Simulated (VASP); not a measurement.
# AlFe (Pm-3m) in VASP: settings compared, part 2 of 2

VASP 6.6.1. Earlier steps stand in the parts before.

### Step 4. Single point, PBEsol+D3(BJ), collinear spin, ferromagnetic start

This run uses another cell than the first one, of 11.18 Å³/atom.

File INCAR:

```
  PREC = Accurate
  ENCUT = 520
  EDIFF = 1E-6
  ISMEAR = -1
  SIGMA = 0.05
  LREAL = F
  LASPH = T
  NELM = 150
  ALGO = Normal
  ISIF = 2
  LWAVE = F
  LCHARG = T
  ISPIN = 2
  MAGMOM = 3 0
  LORBIT = 11
  LMAXMIX = 4
  GGA = PS
  IVDW = 12
  LELF = T
  LVHAR = T
  NBANDS = 16
```

File KPOINTS:

```
regular mesh
0
Gamma
  9 9 9
```

File POSCAR:

```
AlFe
1.0
    2.8172620585      0.0000000000      0.0000000000
    0.0000000000      2.8172620585      0.0000000000
    0.0000000000      0.0000000000      2.8172620585
Fe Al
1 1
Direct
    0.5000000000      0.5000000000      0.5000000000
    0.0000000000      0.0000000000      0.0000000000
```

On the command line:

```bash
> cat potpaw_PBE.64/Fe/POTCAR potpaw_PBE.64/Al/POTCAR > POTCAR
> mpirun -np 1 vasp_std > vasp.out
```

Wall time 20 s (1 thread of Intel Xeon 8481C, shared host); peak memory 0.17 GiB.

The run converged. Its results:

```yaml
Free_energy: -14.5270 eV
Pressure: 0.3 GPa
Net_moment: 0.56 μB per cell
Site_moments: Fe +0.60; Al -0.02 μB
Valence_electrons_inside_the_program's_atomic_spheres: Fe 7.56; Al 0.87
Dispersion_energy_per_atom: -0.398 eV
```

Levels at points of the mesh, in eV from the Fermi level:
Spin up:
```tsv
k point	band 4	band 5	band 6	band 7	band 8	band 9
(0.00, 0.00, 0.00)	-0.22	-0.22	-0.22	6.78	6.78	6.78
```
Spin down:
| k point | band 1 | band 2 | band 3 | band 4 | band 5 | band 6 | band 7 | band 8 | band 9 | band 10 |
| --- | --- | --- | --- | --- | --- | --- | --- | --- | --- | --- |
| (0.00, 0.00, 0.00) | -10.68 | -2.37 | -2.37 | 0.47 | 0.47 | 0.47 | 6.82 | 6.82 | 6.82 | 9.79 |

Caveat: the PAW data sets were made with another functional, which shifts forces and pressure a little.

### Step 5. Single point, PBEsol-based global hybrid with 25 % exact exchange, collinear spin, ferromagnetic start

This run uses another cell than the first one, of 11.23 Å³/atom.

File POSCAR:

```
AlFe
1.0
    2.8217280588      0.0000000000      0.0000000000
    0.0000000000      2.8217280588      0.0000000000
    0.0000000000      0.0000000000      2.8217280588
Fe Al
1 1
Direct
    0.5000000000      0.5000000000      0.5000000000
    0.0000000000      0.0000000000      0.0000000000
```

File INCAR.step1:

```
SYSTEM = AlFe
ALGO     = Normal         ! electronic algorithm
EDIFF    = 1E-5           ! SCF threshold, eV
ENCUT    = 510            ! plane-wave cutoff, eV
GGA      = PE             ! functional
GGA_COMPAT= .False.      
ISIF     = 2              ! what is computed and relaxed
ISMEAR   = -1             ! smearing method
ISPIN    = 2              ! spin polarisation
LASPH    = .True.         ! aspherical terms in the spheres
LCHARG   = .False.        ! write CHGCAR
LMAXMIX  = 4              ! l up to which the mixer works
LORBIT   = 11             ! projections on sites
LREAL    = .False.        ! projectors in reciprocal space
LWAVE    = .True.         ! write WAVECAR
MAGMOM   = 3 0            ! initial moments
NBANDS   = 20             ! bands
NELM     = 200            ! most SCF steps
PREC     = Accurate       ! precision mode
SIGMA    = 0.05           ! smearing width, eV
```

File INCAR.step2:

```
SYSTEM = AlFe
AEXX     = 0.25           ! exact-exchange fraction
ALGO     = Normal         ! electronic algorithm
EDIFF    = 1E-6           ! SCF threshold, eV
ENCUT    = 510            ! plane-wave cutoff, eV
GGA      = PS             ! functional
GGA_COMPAT= .False.      
ISIF     = 2              ! what is computed and relaxed
ISMEAR   = -1             ! smearing method
ISPIN    = 2              ! spin polarisation
ISTART   = 1            
LASPH    = .True.         ! aspherical terms in the spheres
LCHARG   = .False.        ! write CHGCAR
LHFCALC  = .True.         ! exact exchange
LMAXMIX  = 4              ! l up to which the mixer works
LORBIT   = 11             ! projections on sites
LREAL    = .False.        ! projectors in reciprocal space
LWAVE    = .False.        ! write WAVECAR
MAGMOM   = 3 0            ! initial moments
NBANDS   = 20             ! bands
NELM     = 200            ! most SCF steps
PREC     = Accurate       ! precision mode
PRECFOCK = Normal       
SIGMA    = 0.05           ! smearing width, eV
```

File KPOINTS:

```
k-points
0
Gamma
  5 5 5
  0 0 0
```

Potentials or basis: VASP PAW PBE potentials, release 64 (Fe_sv, Al).

On the command line:

```bash
> cat potpaw_PBE.64/Fe_sv/POTCAR potpaw_PBE.64/Al/POTCAR > POTCAR
> cp INCAR.step1 INCAR
> mpirun -np 1 vasp_std > vasp.out
> cp INCAR.step2 INCAR
> mpirun -np 1 vasp_std > vasp.out
```

Run time: 17 min. Hardware: 1 thread of Intel Xeon Platinum 8259CL at 2.50GHz (Skylake/Cascade Lake), shared host; peak memory 0.16 GiB.

Results (log left out):

```
Free energy                                           : -17.3819 eV
Pressure                                              : -2.1 GPa
Net moment                                            : 0.87 μB per cell
Site moments                                          : Fe +1.01; Al -0.07 μB
Valence electrons inside the program's atomic spheres : Fe 13.91; Al 0.94
```

Levels at points of the mesh, in eV from the Fermi level:
Spin up:
```
           k point  band 7  band 8  band 9  band 10  band 11  band 12  band 13  band 14
(0.00, 0.00, 0.00)   -4.24   -2.31   -2.31    -2.31     7.79     7.79     7.79    11.09
```
Spin down:
```csv
k point,band 7,band 8,band 9,band 10,band 11,band 12
"(0.00, 0.00, 0.00)",-2.98,0.67,0.67,0.67,7.61,7.61
```

Caveat: the k points lie up to 0.45 Å⁻¹ apart; the PAW data sets were made with another functional, which shifts forces and pressure a little.

### Step 6. Relaxation of cell and atoms, RPBE+D3(BJ), collinear spin, ferromagnetic start

File INCAR:

```
PREC = Accurate
ENCUT = 600
EDIFF = 1E-6
ISMEAR = -1
SIGMA = 0.05
LREAL = False
LASPH = True
NELM = 150
ALGO = Normal
ISIF = 3
LWAVE = False
LCHARG = False
ISPIN = 2
MAGMOM = 3 0
LORBIT = 11
LMAXMIX = 4
GGA = RP
IVDW = 12
IBRION = 2
NSW = 60
EDIFFG = -0.01
```

File KPOINTS:

```
Automatic mesh
0
Gamma
  9 9 9
```

File POSCAR:

```
AlFe
1.0
    2.9100000000      0.0000000000      0.0000000000
    0.0000000000      2.9100000000      0.0000000000
    0.0000000000      0.0000000000      2.9100000000
Fe Al
1 1
Direct
    0.5000000000      0.5000000000      0.5000000000
    0.0000000000      0.0000000000      0.0000000000
```

Potentials or basis: VASP PAW PBE potentials, release 64 (Fe, Al).

On the command line:

```bash
> cat potpaw_PBE.64/Fe/POTCAR potpaw_PBE.64/Al/POTCAR > POTCAR
> mpirun -np 1 vasp_std > vasp.out
```

It took 84 s on 1 thread of Intel Xeon 8481C, shared host; peak memory 0.18 GiB.

It converged, with:

* Free energy: -16.3577 eV
* Relaxed volume: 10.34 Å³/atom
* Relaxed cell: a = 2.745 Å, b = 2.745 Å, c = 2.745 Å, α = 90.00°, β = 90.00°, γ = 90.00°
* Space group after relaxing (to 0.1 Å): Pm-3m (No. 221)
* Energy gained by relaxing: 201.9 meV/atom
* Ionic steps: 7
* Pressure after relaxing: 0.0 GPa
* Net moment: 0.00 μB per cell
* Valence electrons inside the program's atomic spheres: Fe 7.73; Al 0.93
* Dispersion energy per atom: -2.432 eV

Step by step:
```tsv
step	energy change (eV)	largest force (eV/Å)	pressure (GPa)	volume (Å³)
1	0.0000	0.0000	-29.41	24.64
2	0.1225	0.0000	59.55	17.42
3	-0.4026	0.0000	-2.08	20.87
4	-0.4038	0.0000	-0.52	20.73
5	-0.4038	0.0000	0.44	20.65
6	-0.4038	0.0000	-0.53	20.73
7	-0.4039	0.0000	0.05	20.68
```

Final structure:
```yaml
crystal:
  lattice:
    - [2.74503, 0.00000, 0.00000]
    - [0.00000, 2.74503, 0.00000]
    - [0.00000, 0.00000, 2.74503]
  atoms:
    - { symbol: Fe, position: [0.50000, 0.50000, 0.50000] }
    - { symbol: Al, position: [0.00000, 0.00000, 0.00000] }
```

Levels at points of the mesh, in eV from the Fermi level:
Spin up:
```csv
k point,band 4,band 5,band 6,band 7,band 8,band 9
"(0.00, 0.00, 0.00)",0.22,0.22,0.22,7.46,7.46,7.46
```
Spin down:
| k point | band 2 | band 3 | band 4 | band 5 | band 6 | band 7 | band 8 | band 9 | band 10 | band 11 |
| --- | --- | --- | --- | --- | --- | --- | --- | --- | --- | --- |
| (0.00, 0.00, 0.00) | -2.69 | -2.69 | 0.21 | 0.21 | 0.21 | 7.46 | 7.46 | 7.46 | 10.23 | 10.23 |

Caveat: the volume moved by over 15 % at a fixed basis, so the end points are rough; the dispersion term is far too large for a dense solid, which distorts pressure and volume; the moments typed at the start vanished in this run; the PAW data sets were made with another functional, which shifts forces and pressure a little.

### Step 7. The runs side by side

```tsv
task	level	potentials or basis	cell	k mesh	cutoff (eV)	grid for exact exchange (PRECFOCK)	share of exact exchange	gap on the mesh (eV)	pressure (GPa)	moment (μB)
relaxation of cell and atoms	PBEsol+D4	VASP PAW PBE potentials, release 64 (Fe, Al)	relaxed from a = 2.910 Å, 2 atoms	9 × 9 × 9	600	-	-	none	-0.1	0.58
single point	RPBE+D3(BJ)	VASP PAW PBE potentials, release 64 (Fe, Al)	a = 2.749 Å, 2 atoms	9 × 9 × 9	520	-	-	none	-0.2	0.50
single point	PBEsol+D3(BJ)	VASP PAW PBE potentials, release 64 (Fe, Al)	a = 2.817 Å, 2 atoms	9 × 9 × 9	520	-	-	none	0.3	0.56
single point	PBEsol-based global hybrid with 25 % exact exchange	VASP PAW PBE potentials, release 64 (Fe_sv, Al)	a = 2.822 Å, 2 atoms	5 × 5 × 5	510	Normal	0.25	none	-2.1	0.87
```

Alike in all rows: spin collinear, ferromagnetic start; smearing fermi-dirac 0.05 eV.

Caveats: some runs use coarse meshes; the PAW data sets were made with another functional, which shifts forces and pressure a little; the dispersion term is far too large for a dense solid, which distorts pressure and volume (at least some runs).

Absolute energies hang on the potentials; compare differences alone.
